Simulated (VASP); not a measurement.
## Ta: single point with r2SCAN

Ta, a slab with vacuum:

```
CELL_PARAMETERS angstrom
2.86198 0.00000 0.00000
-0.95399 2.69830 0.00000
0.00000 0.00000 25.34720
ATOMIC_POSITIONS crystal
Ta 0.00000 0.00000 0.32003
Ta 0.50000 0.50000 0.40803
Ta 0.00000 0.00000 0.50000
Ta 0.50000 0.50000 0.59197
Ta 0.00000 0.00000 0.67997
```

```
Program             : VASP 6.6.1
Task                : single point
Functional          : r2SCAN
Potentials or basis : VASP PAW PBE potentials, release 64 (Ta_pv)
Cutoff              : 520 eV
k mesh              : 12 × 12 × 1
Occupations         : fermi-dirac, width 0.05 eV
Spin                : no spin polarisation
```

* Largest force: 0.032 eV/Å
* Band gap on the k mesh: zero (an odd number of electrons rules out a gap without spin polarisation)

Forces on the atoms (eV/Å):
```
Ta   0.000  0.000 -0.032
Ta   0.000  0.000 -0.004
Ta   0.000  0.000  0.000
Ta   0.000  0.000  0.004
Ta   0.000  0.000  0.032
```

Levels at points of the mesh, in eV from the Fermi level:
```tsv
k point	band 23	band 24	band 25	band 26	band 27	band 28	band 29	band 30	band 31	band 32
(0.00, 0.00, 0.00)	-0.65	-0.44	-0.33	0.11	0.48	0.51	0.68	0.91	0.94	1.40
(0.50, 0.00, 0.00)	-1.44	-1.44	-1.37	-0.43	-0.08	0.47	1.00	1.55	3.43	3.52
(0.50, 0.50, 0.00)	-1.85	-1.42	-0.58	-0.16	1.27	1.90	2.02	2.37	2.61	3.35
```

Run time: 54 min on 1 thread of Oxide Virtual Turin-like Processor (shared host), peak memory 0.47 GiB.

Caveat: the PAW data sets were made with another functional, which shifts forces and pressure a little; spin-orbit coupling is left out, which moves the levels of the heavy elements.
